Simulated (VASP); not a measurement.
Here is a VASP 6.6.1 calculation.

INCAR

```
PREC = Accurate
ENCUT = 600
EDIFF = 1E-6
ISMEAR = 0
SIGMA = 0.1
LREAL = False
LASPH = True
NELM = 120
ALGO = Normal
ISIF = 2
LWAVE = False
LCHARG = False
GGA = PS
NBANDS = 9
GGA_COMPAT = False
```

KPOINTS

```
regular mesh
0
Gamma
  8 8 8
```

File POSCAR:

```
Be
1.0
    0.0000000000      2.4354653574      2.4354653574
    2.4354653574      0.0000000000      2.4354653574
    2.4354653574      2.4354653574      0.0000000000
Be
2
Direct
    0.5000000000      0.5000000000      0.5000000000
    0.7500000000      0.7500000000      0.7500000000
```

Potentials or basis: VASP PAW PBE potentials, release 64 (Be).

The run is started by

```sh
$ cat potpaw_PBE.64/Be/POTCAR > POTCAR
$ mpirun -np 1 vasp_std > vasp.out
```

(1) Estimate the band gap on the k mesh.

(2) Predict the pressure.

Answers

(1) zero (bands 2 and 3 overlap by 6.36 eV).

(2) 0.3 GPa.

Caveat: the PAW data sets were made with another functional, which shifts forces and pressure a little.

The PBEsol single point behind this (2 atoms in its input) took 13 s of wall time on one MPI rank of Intel Xeon 8481C. The host was shared with other jobs, which can slow a run.
